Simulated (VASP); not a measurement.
LiBe16 (a cell with a defect): single point with r2SCAN

System: LiBe16 (a cell with a defect).

```
CELL_PARAMETERS angstrom
-2.29000 -3.96640 0.00000
3.43500 -1.98320 0.00000
0.00000 0.00000 7.17686
ATOMIC_POSITIONS crystal
Be 0.74739 0.51089 0.99214
Be 0.50850 0.34263 0.22834
Be 0.69226 0.49483 0.48136
Be 0.50112 0.35435 0.73541
Be 0.50287 0.00752 0.99737
Be 0.25244 0.87394 0.25034
Be 0.51503 0.91915 0.50848
Be 0.25509 0.87961 0.76276
Be 0.24849 0.51107 0.99249
Be 0.99750 0.36029 0.24124
Be 0.28425 0.28328 0.47297
Be 0.99709 0.34376 0.75197
Be 0.99708 0.01653 0.00109
Be 0.75329 0.83849 0.24380
Be 0.91118 0.08941 0.49575
Be 0.75864 0.83841 0.75391
Li 0.09315 0.67724 0.51598
```

```yaml
Program: VASP 6.6.1
Task: single point
Functional: r2SCAN
Potentials_or_basis: VASP PAW PBE potentials, release 64 (Be, Li_sv)
Cutoff: 520 eV
k_mesh: 5 × 5 × 3
Occupations: gaussian, width 0.1 eV
Spin: no spin polarisation
Dipole_correction: no
Further_INCAR_settings: LREAL = Auto; ALGO = Normal; EDIFF = 1e-06; NBANDS = 32
```

```json
{
 "Largest force": "0.312 eV/Å",
 "Band gap on the k mesh": "zero (an odd number of electrons rules out a gap without spin polarisation)"
}
```

Forces in eV/Å, atoms in the order of the input:
```
Be   0.028 -0.009  0.039
Be   0.044 -0.007  0.064
Be   0.026  0.056  0.096
Be  -0.016  0.015  0.074
Be   0.021 -0.008 -0.026
Be   0.036 -0.047 -0.081
Be  -0.092 -0.032 -0.012
Be   0.040  0.021 -0.060
Be   0.050 -0.004  0.026
Be   0.000 -0.013  0.032
Be  -0.240  0.134  0.127
Be   0.087 -0.026 -0.003
Be   0.051 -0.008 -0.015
Be  -0.010 -0.029  0.000
Be   0.102  0.091  0.039
Be  -0.046 -0.006 -0.028
Li  -0.081 -0.130 -0.272
```

Levels at points of the mesh, in eV from the Fermi level:
```tsv
k point	band 15	band 16	band 17	band 18	band 19	band 20
(0.00, 0.00, 0.00)	-3.61	-1.02	0.20	0.27	0.67	0.83
```

Wall time 15 min on 1 thread of AMD EPYC 7R13 Processor (Zen 3), with other jobs on the host, peak memory 0.27 GiB.

Caveat: the PAW data sets were made with another functional, which shifts forces and pressure a little.
